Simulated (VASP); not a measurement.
# CoSi (P2_13) in VASP: notebook, part 2 of 2

VASP 6.6.1. Earlier steps stand in the parts before.

### Step 3. Relaxation of cell and atoms, LDA

This run uses another cell than the first one, of 10.53 Å³/atom.

Contents of INCAR:

```
SYSTEM = CoSi
  ALGO = Normal
  EDIFF = 1E-7
  EDIFFG = -0.002
  ENCUT = 600
  GGA_COMPAT = .False.
  IBRION = 2
  ISIF = 3
  ISMEAR = 0
  LASPH = .True.
  LCHARG = .False.
  LREAL = .False.
  LWAVE = .False.
  NELM = 120
  NELMIN = 4
  NSW = 100
  PREC = Accurate
  SIGMA = 0.1
```

Contents of KPOINTS:

```
k-points
0
Gamma
  8 8 8
  0 0 0
```

Contents of POSCAR:

```
CoSi
1.0
    4.3831181000      0.0000000000      0.0000000000
    0.0000000000      4.3831181000      0.0000000000
    0.0000000000      0.0000000000      4.3831181000
Co Si
4 4
Direct
    0.8540967100      0.6459032900      0.3540967100
    0.6459032900      0.3540967100      0.8540967100
    0.3540967100      0.8540967100      0.6459032900
    0.1459032900      0.1459032900      0.1459032900
    0.1565392900      0.3434607100      0.6565392900
    0.3434607100      0.6565392900      0.1565392900
    0.6565392900      0.1565392900      0.3434607100
    0.8434607100      0.8434607100      0.8434607100
```

Potentials or basis: VASP PAW LDA potentials, release 64 (Co, Si).

Run with:

```
> cat potpaw_LDA.64/Co/POTCAR potpaw_LDA.64/Si/POTCAR > POTCAR
> mpirun -np 1 vasp_std > vasp.out
```

OUTCAR:

```text
SYSTEM = CoSi
   EDIFF = 1E-7
   EDIFFG = -0.002
   ENCUT = 600
   IBRION = 2
   ISIF = 3
   ISMEAR = 0
   LASPH = .True.
   LREAL = .False.
   NELM = 120
   NELMIN = 4
   NSW = 100
   PREC = Accurate

 ion  position               nearest neighbor table
   1  0.854  0.646  0.354-   5 2.30   6 2.31   7 2.31   8 2.31   7 2.40   8 2.40   6 2.40   2 2.70
                             2 2.70   3 2.70   4 2.70   3 2.70   4 2.70
   2  0.646  0.354  0.854-   6 2.30   5 2.31   7 2.31   8 2.31   5 2.40   7 2.40   8 2.40   1 2.70
                             1 2.70   3 2.70   3 2.70   4 2.70   4 2.70
   3  0.354  0.854  0.646-   7 2.30   6 2.31   5 2.31   8 2.31   6 2.40   5 2.40   8 2.40   1 2.70
                             4 2.70   2 2.70   2 2.70   1 2.70   4 2.70
   4  0.146  0.146  0.146-   8 2.30   6 2.31   7 2.31   5 2.31   6 2.40   5 2.40   7 2.40   2 2.70
                             3 2.70   1 2.70   3 2.70   1 2.70   2 2.70
   5  0.157  0.343  0.657-   1 2.30   2 2.31   3 2.31   4 2.31   3 2.40   4 2.40   2 2.40   8 2.71
                             6 2.71   6 2.71   8 2.71   7 2.71   7 2.71
[... 552 lines left out ...]

 val. band max:       12.8090027290   @ k =   0.0000   0.0000   0.0000
 cond. band min:      12.9550513357   @ k =   0.3750   0.3750   0.3750
 fundamental gap:      0.1460486067
 Fermi energy:        12.8239787762

 k-point     1 :       0.0000    0.0000    0.0000
  band No.  band energies     occupation
      1      -1.2320      2.00000
      2       4.4278      2.00000
      3       4.4278      2.00000
      4       4.4278      2.00000
      5       7.1188      2.00000
      6       7.1188      2.00000
[... 805 lines left out ...]
     30      14.9763      0.00000
     31      15.8835      0.00000

 [... further k-points ...]

------------------------ aborting loop because EDIFF is reached ----------------------------------------

  FORCE on cell =-STRESS in cart. coord.  units (eV):
  Direction    XX          YY          ZZ          XY          YZ          ZX
  --------------------------------------------------------------------------------------
  -------------------------------------------------------------------------------------
  Total       -0.0099577     -0.0099577     -0.0099577      0.0000000     -0.0000000      0.0000000
  in kB       -0.1934995     -0.1934995     -0.1934995      0.0000000     -0.0000000      0.0000000
  external PRESSURE =      -0.1934995 kB  Pullay stress =       0.0000000 kB
[... 23 lines left out ...]
  FREE ENERGIE OF THE ION-ELECTRON SYSTEM (eV)
  ---------------------------------------------------
  free  energy   TOTEN  =       -62.6460993172 eV

  energy  without entropy=      -62.6399609438  energy(sigma->0) =      -62.64303013

 reached required accuracy - stopping structural energy minimisation
```

OSZICAR:

```text
N       E                     dE             d eps       ncg     rms          rms(c)
DAV:   1     0.376395772483E+03    0.37640E+03   -0.24802E+04  2790   0.218E+03
DAV:   2    -0.312031921316E+02   -0.40760E+03   -0.39841E+03  2790   0.435E+02
DAV:   3    -0.665776381660E+02   -0.35374E+02   -0.34327E+02  3240   0.151E+02
DAV:   4    -0.683845814825E+02   -0.18069E+01   -0.17820E+01  3782   0.316E+01
[... 75 lines left out ...]
DAV:   2    -0.626462086482E+02   -0.39639E-04   -0.16731E-03  3993   0.524E-01    0.754E-02
DAV:   3    -0.626461017106E+02    0.10694E-03   -0.66691E-04  3947   0.334E-01    0.151E-02
DAV:   4    -0.626460996883E+02    0.20224E-05   -0.17676E-05  2927   0.318E-02    0.468E-03
DAV:   5    -0.626460993749E+02    0.31337E-06   -0.12087E-06  3990   0.105E-02    0.253E-03
DAV:   6    -0.626460993172E+02    0.57737E-07   -0.10910E-07  1654   0.290E-03
   9 F= -.62646099E+02 E0= -.62643030E+02  d E =-.442207E-05
```

CONTCAR:

```text
CoSi
   1.00000000000000
     4.3524102826280195   -0.0000000000000000   -0.0000000000000000
     0.0000000000000000    4.3524102826280195   -0.0000000000000000
    -0.0000000000000000   -0.0000000000000000    4.3524102826280195
  Co              Si
     4     4
Direct
     0.8542122807638944    0.6457877192361056    0.3542122807638945
     0.6457877192361056    0.3542122807638945    0.8542122807638944
     0.3542122807638945    0.8542122807638944    0.6457877192361056
     0.1457877192361055    0.1457877192361055    0.1457877192361055
     0.1568930507796839    0.3431069492203161    0.6568930507796840
     0.3431069492203161    0.6568930507796840    0.1568930507796839
     0.6568930507796840    0.1568930507796839    0.3431069492203161
     0.8431069492203160    0.8431069492203160    0.8431069492203160

  0.00000000E+00  0.00000000E+00  0.00000000E+00
  0.00000000E+00  0.00000000E+00  0.00000000E+00
  0.00000000E+00  0.00000000E+00  0.00000000E+00
  0.00000000E+00  0.00000000E+00  0.00000000E+00
  0.00000000E+00  0.00000000E+00  0.00000000E+00
  0.00000000E+00  0.00000000E+00  0.00000000E+00
  0.00000000E+00  0.00000000E+00  0.00000000E+00
  0.00000000E+00  0.00000000E+00  0.00000000E+00
```

Run time: 17 min. Hardware: 1 thread of Intel Xeon 8259CL, shared host; peak memory 0.26 GiB.

Results:

* Free energy: -62.6461 eV
* Relaxed volume: 10.31 Å³/atom
* Relaxed cell: a = 4.352 Å, b = 4.352 Å, c = 4.352 Å, α = 90.00°, β = 90.00°, γ = 90.00°
* Space group after relaxing (to 0.1 Å): P2_13 (No. 198)
* Energy gained by relaxing: 3.7 meV/atom
* Ionic steps: 9
* Pressure after relaxing: 0.0 GPa
* Band gap on the k mesh: zero (bands 26 and 27 overlap by 0.24 eV)

The path:
```
step  energy change (eV)  largest force (eV/Å)  pressure (GPa)  volume (Å³)
   1              0.0000                0.0641           -5.28        84.21
   2              0.0306                0.0836            8.26        80.05
   3             -0.0299                0.0207           -0.03        82.46
   4             -0.0299                0.0197            0.05        82.42
   5             -0.0300                0.0069            0.06        82.43
   6             -0.0300                0.0008            0.06        82.43
   7             -0.0300                0.0006            0.07        82.43
   8             -0.0300                0.0014           -0.09        82.48
   9             -0.0300                0.0006           -0.02        82.45
```

Final structure:
```cif
data_structure
_symmetry_space_group_name_H-M 'P 1'
_symmetry_Int_Tables_number 1
_cell_length_a 4.3524
_cell_length_b 4.3524
_cell_length_c 4.3524
_cell_angle_alpha 90.000
_cell_angle_beta 90.000
_cell_angle_gamma 90.000
_cell_volume 82.45
loop_
_atom_site_label
_atom_site_type_symbol
_atom_site_fract_x
_atom_site_fract_y
_atom_site_fract_z
_atom_site_occupancy
Co1 Co 0.85421 0.64579 0.35421 1
Co2 Co 0.64579 0.35421 0.85421 1
Co3 Co 0.35421 0.85421 0.64579 1
Co4 Co 0.14579 0.14579 0.14579 1
Si1 Si 0.15689 0.34311 0.65689 1
Si2 Si 0.34311 0.65689 0.15689 1
Si3 Si 0.65689 0.15689 0.34311 1
Si4 Si 0.84311 0.84311 0.84311 1
```

Levels at points of the mesh, in eV from the Fermi level:
```csv
k point,band 22,band 23,band 24,band 25,band 26,band 27,band 28,band 29,band 30,band 31
"(0.00, 0.00, 0.00)",-0.99,-0.86,-0.86,-0.01,-0.01,-0.01,2.74,2.74,2.74,3.08
"(0.50, 0.00, 0.00)",-1.14,-0.71,-0.71,-0.54,-0.54,1.07,1.07,1.66,1.66,4.48
"(0.50, 0.50, 0.00)",-1.61,-1.09,-1.09,-0.05,-0.05,0.64,0.64,2.20,2.20,2.70
"(0.50, 0.50, 0.50)",-1.34,-1.34,-1.34,-0.26,-0.26,-0.26,-0.26,5.73,5.73,5.73
```

The gap in the log of VASP goes by the Fermi energy; the results here count the filled bands.